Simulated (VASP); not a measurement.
Runs of VASP 6.6.1 on BaTiO3. The structure is trigonal, space group R3m (No. 160). The conventional cell has a = 5.655 Å, b = 5.655 Å, c = 6.955 Å, α = 90.00°, β = 90.00°, γ = 120.00°. Ba (site symmetry 3m) has 12 O at 2.79 to 2.89 Å and 8 Ti at 3.37 to 3.59 Å within 3.7 Å. Within 2.5 Å of Ti (site symmetry 3m) lie 6 O at 1.87 to 2.14 Å. Within 2.5 Å of O (site symmetry m) lie 2 Ti at 1.87 to 2.14 Å. 

| level | cutoff (eV) | gap on the mesh (eV) | pressure (GPa) | largest force (eV/Å) |
| --- | --- | --- | --- | --- |
| RPBE | 1340 | (b) | 10.9 | 0.23 |
| PBEsol | 1340 | 2.75 | 0.4 | 0.17 |
| r2SCAN | 1480 | (c) | 3.8 | 0.29 |
| revPBE | 1340 | (a) | 9.7 | 0.23 |

Alike in all rows: task single point; potentials or basis VASP PAW PBE potentials, release 64 (Ba_sv, Ti_sv, O_h); no spin polarisation; cell as given; k mesh 4 × 4 × 4, shifted; smearing gaussian 0.01 eV.

Task: Fill in the values left out.

Result: (a) 2.80; (b) 2.81; (c) 3.18.

Caveats: the PAW data sets were made with another functional, which shifts forces and pressure a little; spin-orbit coupling is left out, which moves the levels of the heavy elements; a shifted mesh leaves out Γ, where band edges can lie; the cell stands under pressure (at least some runs).

A k mesh can miss the band edges, and the runs leave out spin-orbit coupling on Ba.

Wall-clock times with 5 atoms in the input: PBEsol single point, 67 s; revPBE single point, 74 s; RPBE single point, 92 s; r2SCAN single point, 3.9 min. They ran on one MPI rank of various AMD EPYC and Intel Xeon processors. Launch command: `mpirun -np 1 vasp_std > vasp.out`. This isn't a like-for-like benchmark. The hosts were shared with other jobs.
